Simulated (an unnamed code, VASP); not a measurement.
# TiAl3: VASP beside the unnamed code

```
CELL_PARAMETERS angstrom
-1.90625 1.90625 4.16686
1.90625 -1.90625 4.16686
1.90625 1.90625 -4.16686
ATOMIC_POSITIONS crystal
Ti 0.00000 0.00000 0.00000
Al 0.50000 0.50000 0.00000
Al 0.75000 0.25000 0.50000
Al 0.25000 0.75000 0.50000
```

Alike in both runs: task single point; functional LDA; k mesh 16 × 16 × 16; occupations gaussian, width 0.15 eV; no spin polarisation.

|  | VASP | unnamed code |
| --- | --- | --- |
| version | VASP 6.6.1 | unnamed code |
| potentials or method | VASP PAW LDA potentials, release 64 (Ti_sv, Al) | scalar-relativistic, plane waves, PAW |
| plane-wave cutoff (eV) | 520 | 520 |
| valence electrons in the cell | 21 | 21 |

```tsv
	VASP	unnamed code	unnamed code less VASP
gap on the k mesh at the Fermi level (eV)	none	none	-
pressure (GPa)	0.1	0.0	-0.15
traceless stress, the component that is largest in VASP (GPa)	3.33	3.33	-0.002
```

The unnamed code warns that its potentials were made for another functional, while VASP's fit it. LDA's correlation is that of Perdew and Zunger in VASP and of Perdew and Wang (1992) in the unnamed code. A gap of «none» marks a metal or a gap that the smearing closes.

Cost of the runs:

- unnamed code: 32 s of wall time on 2 threads of an Arm Neoverse N1, started by `dft run input.yaml --threads 2 --pin off --max-ram 4096MiB --backend cpu --events-out ev --progress --plain --runs-dir out`.

Each time is that of a single run on a shared host, so it is rough. A time includes anything else that the run computed. The unnamed code was a development build. These times show the scale of the cost.
